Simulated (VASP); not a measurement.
# Sn2TeO3 (R-3m) in VASP: notebook

The runs below take Sn2TeO3 through single point, with PBE.

Program: VASP 6.6.1. These are calculated values, not measurements. Logs are shortened: lines on timing, memory, paths and dates and some standing lists are left out, and cuts for length are marked.

## 1. The cell of the first run

It takes space group R-3m (No. 166, trigonal). Conventional cell: a = 4.815 Å, b = 4.815 Å, c = 15.832 Å, α = 90.00°, β = 90.00°, γ = 120.00°. Within 2.9 Å of Sn (site symmetry 3m) lie 4 O at 2.19 to 2.84 Å. Within 3.9 Å of Te (site symmetry -3m) lie 12 O at 2.89 to 3.83 Å and 8 Sn at 3.11 to 3.89 Å. Within 2.4 Å of O (site symmetry -3m) lie 2 O at 1.84 Å. Within 2.4 Å of O (site symmetry 3m) lie 1 O at 1.84 Å and 1 Sn at 2.19 Å.

The cell was generated, and may not be a known phase.

## 2. Single point, PBE

Contents of INCAR:

```
ALGO = Normal ; EDIFF = 1E-6
ENCUT = 600 ; GGA = PE
GGA_COMPAT = F ; ISIF = 2
ISMEAR = 0 ; LASPH = T
LCHARG = T ; LELF = T
LREAL = F ; LVHAR = T
LWAVE = F ; NBANDS = 35
NELM = 120 ; PREC = Accurate
SIGMA = 0.15
```

Contents of KPOINTS:

```
k-points
0
Gamma
  3 3 3
```

Contents of POSCAR:

```
Sn2TeO3
1.0
    2.4076907827      1.3900809195      5.2773714508
   -2.4076907827      1.3900809195      5.2773714508
    0.0000000000     -2.7801618450      5.2773714492
Sn Te O
2 1 3
Direct
    0.2543535988      0.2543535988      0.2543535988
    0.7456464012      0.7456464012      0.7456464012
    0.5000000000      0.5000000000      0.5000000000
    0.0000000000      0.0000000000      0.0000000000
    0.1160593859      0.1160593859      0.1160593859
    0.8839406141      0.8839406141      0.8839406141
```

Potentials or basis: VASP PAW PBE potentials, release 64 (Sn_d, Te, O).

Launch:

```bash
> cat potpaw_PBE.64/Sn_d/POTCAR potpaw_PBE.64/Te/POTCAR potpaw_PBE.64/O/POTCAR > POTCAR
> mpirun -np 1 vasp_std > vasp.out
```

OUTCAR:

```text
EDIFF = 1E-6
   ENCUT = 600
   GGA = PE
   ISIF = 2
   ISMEAR = 0
   LASPH = T
   LREAL = F
   NELM = 120
   PREC = Accurate

 ion  position               nearest neighbor table
   1  0.254  0.254  0.254-   5 2.19   6 2.84   6 2.84   6 2.84   3 3.11   3 3.11   3 3.11   2 3.74
                             2 3.74   2 3.74
   2  0.746  0.746  0.746-   6 2.19   5 2.84   5 2.84   5 2.84   3 3.11   3 3.11   3 3.11   1 3.74
                             1 3.74   1 3.74
   3  0.500  0.500  0.500-   1 3.11   2 3.11   1 3.11   1 3.11   2 3.11   2 3.11
   4  0.000  0.000  0.000-   5 1.84   6 1.84
   5  0.116  0.116  0.116-   4 1.84   1 2.19   2 2.84   2 2.84   2 2.84
   6  0.884  0.884  0.884-   4 1.84   2 2.19   1 2.84   1 2.84   1 2.84

  LATTYP: Found a trigonal (rhomboedric) cell.
 ALAT       =     5.9648930667
 COS(alpha) =     0.6741437231

  Lattice vectors:

 A1 = (   2.4076907827,   1.3900809195,   5.2773714508)
 A2 = (  -2.4076907827,   1.3900809195,   5.2773714508)
 A3 = (   0.0000000000,  -2.7801618450,   5.2773714492)

Analysis of symmetry for initial positions (statically):
=====================================================================
 Subroutine PRICEL returns:
 Original cell was already a primitive cell.

 Routine SETGRP: Setting up the symmetry group for a
 trigonal (rhombohedral) supercell.

 Subroutine GETGRP returns: Found 12 space group operations
 (whereof 12 operations were pure point group operations)
 out of a pool of 12 trial point group operations.

The static configuration has the point symmetry D_3d.

Analysis of symmetry for dynamics (positions and initial velocities):
=====================================================================
 Subroutine PRICEL returns:
 Original cell was already a primitive cell.

 Routine SETGRP: Setting up the symmetry group for a
 trigonal (rhombohedral) supercell.

 Subroutine GETGRP returns: Found 12 space group operations
 (whereof 12 operations were pure point group operations)
 out of a pool of 12 trial point group operations.

The dynamic configuration has the point symmetry D_3d.

 Subroutine INISYM returns: Found 12 space group operations
 (whereof 12 operations are pure point group operations),
 and found     1 'primitive' translations

----------------------------------------------------------------------------------------

                                     Primitive cell

  volume of cell :     105.9765

  direct lattice vectors                    reciprocal lattice vectors
     2.407690783  1.390080919  5.277371451     0.207667863  0.119897097  0.063162758
    -2.407690783  1.390080919  5.277371451    -0.207667863  0.119897097  0.063162758
     0.000000000 -2.780161845  5.277371449     0.000000000 -0.239794193  0.063162757

  length of vectors
     5.964893067  5.964893067  5.964893067     0.247973364  0.247973364  0.247973364

  position of ions in fractional coordinates (direct lattice)
     0.254353599  0.254353599  0.254353599
     0.745646401  0.745646401  0.745646401
     0.500000000  0.500000000  0.500000000
     0.000000000  0.000000000  0.000000000
     0.116059386  0.116059386  0.116059386
     0.883940614  0.883940614  0.883940614

  ion indices of the primitive-cell ions
   primitive index   ion index
                 1           1
                 2           2
                 3           3
                 4           4
                 5           5
                 6           6

----------------------------------------------------------------------------------------

 KPOINTS: k-points

Automatic generation of k-mesh.
 Grid dimensions read from file:
 generate k-points for:    3    3    3

 Generating k-lattice:

  Cartesian coordinates                     Fractional coordinates (reciprocal lattice)
     0.069222621  0.039965699  0.021054253     0.333333333  0.000000000  0.000000000
    -0.069222621  0.039965699  0.021054253     0.000000000  0.333333333  0.000000000
     0.000000000 -0.079931398  0.021054252    -0.000000000 -0.000000000  0.333333333

  Length of vectors
     0.082657788  0.082657788  0.082657788

  Shift w.r.t. Gamma in fractional coordinates (k-lattice)
     0.000000000  0.000000000  0.000000000

 Subroutine IBZKPT returns following result:
 ===========================================

 Found      6 irreducible k-points:

 Following reciprocal coordinates:
            Coordinates               Weight
  0.000000  0.000000  0.000000      1.000000
  0.333333  0.000000 -0.000000      6.000000
  0.333333  0.333333 -0.000000      6.000000
 -0.333333  0.333333  0.000000      6.000000
  0.333333  0.333333  0.333333      2.000000
 -0.333333  0.333333  0.333333      6.000000
   k-points           NKPTS =      6   k-points in BZ     NKDIM =      6   number of bands    NBANDS=     35
   number of dos      NEDOS =    301   number of ions     NIONS =      6
   total plane-waves  NPLWV = 110592
   dimension x,y,z NGX =    48 NGY =   48 NGZ =   48
   dimension x,y,z NGXF=    96 NGYF=   96 NGZF=   96
   ions per type =               2   1   3
   NGX,Y,Z   is equivalent  to a cutoff of  13.38, 13.38, 13.38 a.u.
   NGXF,Y,Z  is equivalent  to a cutoff of  26.76, 26.76, 26.76 a.u.
 SYSTEM =  unknown system
   PREC   = accura    normal or accurate (medium, high low for compatibility)
   ISTART =      0    job   : 0-new  1-cont  2-samecut
   ICHARG =      2    charge: 1-file 2-atom 10-const
   ISPIN  =      1    spin polarized calculation?
   LNONCOLLINEAR =      F non collinear calculations
   LSORBIT =      F    spin-orbit coupling
   LASPH  =      T    aspherical Exc in radial PAW
   ENCUT  =  600.0 eV  44.10 Ry    6.64 a.u.  11.91 11.91 11.91*2*pi/ulx,y,z
   NELM   =    120;   NELMIN=  2; NELMDL= -5     # of ELM steps
   EDIFF  = 0.1E-05   stopping-criterion for ELM
   LREAL  =      F    real-space projection
   EDIFFG = 0.1E-04   stopping-criterion for IOM
   NSW    =      0    number of steps for IOM
   IBRION =     -1    ionic relax: 0-MD 1-quasi-New 2-CG
   NFREE  =      0    steps in history (QN), initial steepest desc. (CG)
   ISIF   =      2    stress and relaxation
   ISYM   =      2    0-nonsym 1-usesym 2-fastsym
   POTIM  = 0.5000    time-step for ionic-motion
   TEBEG  =    0.0;   TEEND  =   0.0 temperature during run
   PSTRESS=    0.0 pullay stress
   NELECT =      52.0000    total number of electrons
   NUPDOWN=      -1.0000    fix difference up-down
   EMIN   =  10.00;   EMAX   =-10.00  energy-range for DOS
   EFERMI =   0.00;   METHOD = LEGACY
   ISMEAR =     0;   SIGMA  =   0.15  broadening in eV -4-tet -1-fermi 0-gaus
   EFERMI_NEDOS =   21; number of points for ismear=-14 and -15
   IALGO  =     38    algorithm
   IMIX   =      4    mixing-type and parameters
     AMIX     =   0.40;   BMIX     =  1.00
     AMIX_MAG =   1.60;   BMIX_MAG =  1.00
  volume/ion in A,a.u.               =      17.66       119.19
  Fermi-wavevector in a.u.,A,eV,Ry     =   1.291237  2.440085 22.684907  1.667294
  Thomas-Fermi vector in A             =   2.423020
   LORBIT       =      0    0 simple, 1 ext, 2 COOP (PROOUT), +10 PAW based schemes
   GGA     = PE    functional components
   LHFCALC =     F    Hartree Fock is set to
   AEXX    =    0.0000 exact exchange contribution
   IVDW    =     0    specifies the selected vdW correction
   LEPSILON=     F    determine dielectric tensor
   LRPA    =     F    only Hartree local field effects (RPA)
 non-spin polarized calculation
 Gauss-broadening in eV      SIGMA  =   0.15
  energy-cutoff  :      600.00
  volume of cell :      105.98
 maximum number of plane-waves:      3553
   NGX = 23   NGY = 23   NGZ = 23

 number of electron      52.0000003 magnetization

 Free energy of the ion-electron system (eV)
  ---------------------------------------------------
  ext. energy  EPLUGINS =         0.00000000
  ---------------------------------------------------
  free energy    TOTEN  =       -25.30260312 eV

  energy without entropy =      -25.25267623  energy(sigma->0) =      -25.27763968

 E-fermi :   6.4974     XC(G=0): -10.4756

 val. band max:        6.4118920484   @ k =  -0.3333   0.3333   0.0000
 cond. band min:       6.5434856288   @ k =   0.3333   0.3333   0.3333
 fundamental gap:      0.1315935804
 Fermi energy:         6.4974388507

 k-point     1 :       0.0000    0.0000    0.0000
  band No.  band energies     occupation
      1     -14.9783      2.00000
      2     -14.9081      2.00000
      3     -14.9081      2.00000
      4     -14.9047      2.00000
      5     -14.9047      2.00000
      6     -14.9023      2.00000
[... 27 lines left out ...]
     34      13.9365      0.00000
     35      15.2699      0.00000

 k-point     2 :       0.3333    0.0000   -0.0000
  band No.  band energies     occupation
      1     -14.9647      2.00000
      2     -14.9314      2.00000
      3     -14.9004      2.00000
      4     -14.9001      2.00000
      5     -14.8983      2.00000
      6     -14.8961      2.00000
[... 27 lines left out ...]
     34      12.6166      0.00000
     35      15.4429      0.00000

 k-point     3 :       0.3333    0.3333   -0.0000
  band No.  band energies     occupation
      1     -14.9751      2.00000
      2     -14.9352      2.00000
      3     -14.9034      2.00000
      4     -14.9023      2.00000
      5     -14.8954      2.00000
      6     -14.8848      2.00000
[... 27 lines left out ...]
     34      12.2305      0.00000
     35      14.7789      0.00000

 k-point     4 :      -0.3333    0.3333    0.0000
  band No.  band energies     occupation
      1     -14.9624      2.00000
      2     -14.9493      2.00000
      3     -14.9050      2.00000
      4     -14.8944      2.00000
      5     -14.8932      2.00000
      6     -14.8853      2.00000
[... 27 lines left out ...]
     34      12.4672      0.00000
     35      14.7192      0.00000

 k-point     5 :       0.3333    0.3333    0.3333
  band No.  band energies     occupation
      1     -14.9754      2.00000
      2     -14.9093      2.00000
      3     -14.9037      2.00000
      4     -14.9037      2.00000
      5     -14.8993      2.00000
      6     -14.8993      2.00000
[... 27 lines left out ...]
     34      12.4620      0.00000
     35      14.5541      0.00000

 k-point     6 :      -0.3333    0.3333    0.3333
  band No.  band energies     occupation
      1     -14.9732      2.00000
      2     -14.9367      2.00000
      3     -14.9015      2.00000
      4     -14.8972      2.00000
      5     -14.8916      2.00000
      6     -14.8891      2.00000
[... 27 lines left out ...]
     34      12.5748      0.00000
     35      14.7168      0.00000

------------------------ aborting loop because EDIFF is reached ----------------------------------------

  FORCE on cell =-STRESS in cart. coord.  units (eV):
  Direction    XX          YY          ZZ          XY          YZ          ZX
  --------------------------------------------------------------------------------------
  -------------------------------------------------------------------------------------
  Total       -0.2336768     -0.2336768      0.1346533      0.0000000     -0.0000000      0.0000000
  in kB       -3.5327791     -3.5327791      2.0357186      0.0000000     -0.0000000      0.0000000
  external PRESSURE =      -1.6766132 kB  Pullay stress =       0.0000000 kB

 VOLUME and BASIS-vectors are now :
 -----------------------------------------------------------------------------
  energy-cutoff  :      600.00
  volume of cell :      105.98
      direct lattice vectors                 reciprocal lattice vectors
     2.407690783  1.390080919  5.277371451     0.207667863  0.119897097  0.063162758
    -2.407690783  1.390080919  5.277371451    -0.207667863  0.119897097  0.063162758
     0.000000000 -2.780161845  5.277371449     0.000000000 -0.239794193  0.063162757

 POSITION                                       TOTAL-FORCE (eV/Angst)
 -----------------------------------------------------------------------------------
      0.00000     -0.00000      4.02696         0.000000     -0.000000      0.051590
      0.00000     -0.00000     11.80516         0.000000      0.000000     -0.051590
      0.00000     -0.00000      7.91606         0.000000      0.000000      0.000000
      0.00000      0.00000      0.00000         0.000000      0.000000      0.000000
      0.00000     -0.00000      1.83747         0.000000      0.000000     -0.041725
      0.00000     -0.00000     13.99465         0.000000     -0.000000      0.041725
 -----------------------------------------------------------------------------------
    total drift:                               -0.000000      0.000000     -0.000000

  FREE ENERGIE OF THE ION-ELECTRON SYSTEM (eV)
  ---------------------------------------------------
  free  energy   TOTEN  =       -25.3026031197 eV

  energy  without entropy=      -25.2526762307  energy(sigma->0) =      -25.27763968
```

It took 46 s on 1 thread of Intel Xeon Platinum 8259CL at 2.50GHz (Skylake/Cascade Lake), shared host; peak memory 0.32 GiB.

What came out:

```yaml
Free_energy: -25.3026 eV
Pressure: -0.2 GPa
Largest_force: 0.052 eV/Å
Band_gap_on_the_k_mesh: zero (bands 26 and 27 overlap by 0.25 eV)
```

Forces in eV/Å, atoms in the order of the input:
```
Sn   0.000  0.000  0.052
Sn   0.000  0.000 -0.052
Te   0.000  0.000  0.000
O    0.000  0.000  0.000
O    0.000  0.000 -0.042
O    0.000  0.000  0.042
```

Levels at points of the mesh, in eV from the Fermi level:
```csv
k point,band 22,band 23,band 24,band 25,band 26,band 27,band 28,band 29,band 30,band 31
"(0.00, 0.00, 0.00)",-3.01,-2.38,-2.38,-0.78,-0.11,-0.11,1.44,1.44,1.89,3.35
```

Caveat: the k points lie up to 0.52 Å⁻¹ apart; semilocal functionals underestimate gaps, and a narrow one can read as zero; spin-orbit coupling is left out, which moves the levels of the heavy elements.

[end of part 1 of 2]

The gap in the log of VASP goes by the Fermi energy; the results here count the filled bands.